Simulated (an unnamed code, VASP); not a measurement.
**BeTe in VASP and in the unnamed code**

```
CELL_PARAMETERS angstrom
0.05230 2.82435 2.82435
2.82435 0.05230 2.82435
2.82435 2.82435 0.05230
ATOMIC_POSITIONS crystal
Be 0.00109 0.00109 0.00109
Te 0.24891 0.24891 0.24891
```

Change from the starting cell: epitaxial_111 strain -2.0%.

Alike in both runs: task single point; functional r2SCAN; k mesh 8 × 8 × 8; no spin polarisation.

|  | VASP | unnamed code |
| --- | --- | --- |
| version | VASP 6.6.1 | unnamed code |
| potentials or method | VASP PAW PBE potentials, release 64 (Be, Te) | plane waves, PAW |
| plane-wave cutoff (eV) | 520 | 500 |
| occupations | gaussian, width 0.01 eV | fixed |
| valence electrons in the cell | 8 | 18 |

```csv
,VASP,unnamed code,unnamed code less VASP
gap on the k mesh at the Fermi level (eV),2.18,2.18,+0.008
pressure (GPa),2.3,2.1,-0.20
"traceless stress, the component that is largest in VASP (GPa)",-1.05,-1.04,+0.003
```

VASP's potentials were made for PBE, not for r2SCAN. VASP's potentials hold 8 valence electrons a cell and the unnamed code's 18, so a difference there can come from the potentials and not from the codes.

Neither program's run includes spin-orbit coupling.

Run times:

- unnamed code: 3.4 s of wall time on 2 threads of an AMD EPYC 7R13 (Zen 3), started by `dft run input.yaml --threads 2 --pin off --max-ram 18432MiB --backend cpu --events-out ev --progress --plain --runs-dir out`.

Each time is that of a single run on a shared host, so it is rough. A time includes anything else that the run computed. The unnamed code was a development build. These times show the scale of the cost.
